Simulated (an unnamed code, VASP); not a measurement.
Given: the input of a run of VASP 6.6.1 on Os.

The input POSCAR:

```
Os
1.0
    2.7522071502      0.0000000000      0.0000000000
   -1.3761035751      2.3834813086      0.0000000000
    0.0000000000      0.0000000000      4.3483081185
Os
2
Direct
    0.6666666667      0.3333333333      0.7500000000
    0.3333333333      0.6666666667      0.2500000000
```

INCAR.step1

```
PREC = Accurate
ENCUT = 520
ISMEAR = -1
SIGMA = 0.05
LREAL = F
LASPH = T
NELM = 100
NBANDS = 15
GGA = PE
ALGO = Normal
EDIFF = 1E-4
LWAVE = T
LCHARG = F
```

File INCAR.step2:

```
PREC = Accurate
ENCUT = 520
EDIFF = 1E-7
ISMEAR = -1
SIGMA = 0.05
LREAL = F
LASPH = T
NELM = 100
ALGO = Normal
ISIF = 2
LWAVE = F
LCHARG = F
METAGGA = R2SCAN
LMIXTAU = T
NBANDS = 15
ISTART = 1
```

The input KPOINTS:

```
Automatic mesh
0
Gamma
  11 11 6
```

Potentials or basis: VASP PAW PBE potentials, release 64 (Os).

The run is started by

```console
$ cat potpaw_PBE.64/Os/POTCAR > POTCAR
$ cp INCAR.step1 INCAR
$ mpirun -np 1 vasp_std > vasp.out
$ cp INCAR.step2 INCAR
$ mpirun -np 1 vasp_std > vasp.out
```

Translate it to the unnamed code. Potentials there: unnamed-code PAW.

As run (the cutoff follows the program's own potentials):

The input input.yaml:

```yaml
crystal:
  lattice:
    - [2.7522071502, 0.0, 0.0]
    - [-1.3761035751, 2.3834813086, 0.0]
    - [0.0, 0.0, 4.3483081185]
  atoms:
    - { symbol: Os, position: [0.6666666667, 0.3333333333, 0.75] }
    - { symbol: Os, position: [0.3333333333, 0.6666666667, 0.25] }
hamiltonian:
  xc: r2scan
  pseudopotentials: { kind: paw }
kpoints:
  mp_grid: { grid: [11, 11, 6] }
scf:
  occupations: { method: fermi_dirac, width: 0.05 }
output:
  forces: true
  stress: true
  eigenvalues: true
```

Potentials or basis: unnamed-code PAW.

Launch:

```bash
$ dft run input.yaml --threads 2 --pin off --max-ram 5120MiB --backend cpu --events-out ev --progress --plain --runs-dir out
```

Both were run:

|  | VASP | unnamed code | unnamed code less VASP |
| --- | --- | --- | --- |
| gap on the k mesh at the Fermi level (eV) | none | none | - |
| pressure (GPa) | -6.3 | -7.1 | -0.82 |
| traceless stress, the component that is largest in VASP (GPa) | -0.77 | -0.76 | +0.017 |

VASP's potentials were made for PBE, not for r2SCAN. A gap of «none» marks a metal or a gap that the smearing closes. VASP's potentials hold 16 valence electrons a cell and the unnamed code's 32, so a difference there can come from the potentials and not from the codes.

Spin-orbit coupling is off throughout.

Time and hardware:

|  | VASP | unnamed code |
| --- | --- | --- |
| wall time | not given | 2 s |
| run on | 1 core | 2 threads |
| processor | AMD EPYC 7R43 (Zen 3) | AMD EPYC 7B13 (Zen 3) |
| launch command | `mpirun -np 1 vasp_std > vasp.out` | `dft run input.yaml --threads 2 --pin off --max-ram 5120MiB --backend cpu --events-out ev --progress --plain --runs-dir out` |

Each time is that of a single run on a shared host, so it is rough. A time includes anything else that the run computed. The unnamed code was a development build. These times show the scale of the cost.
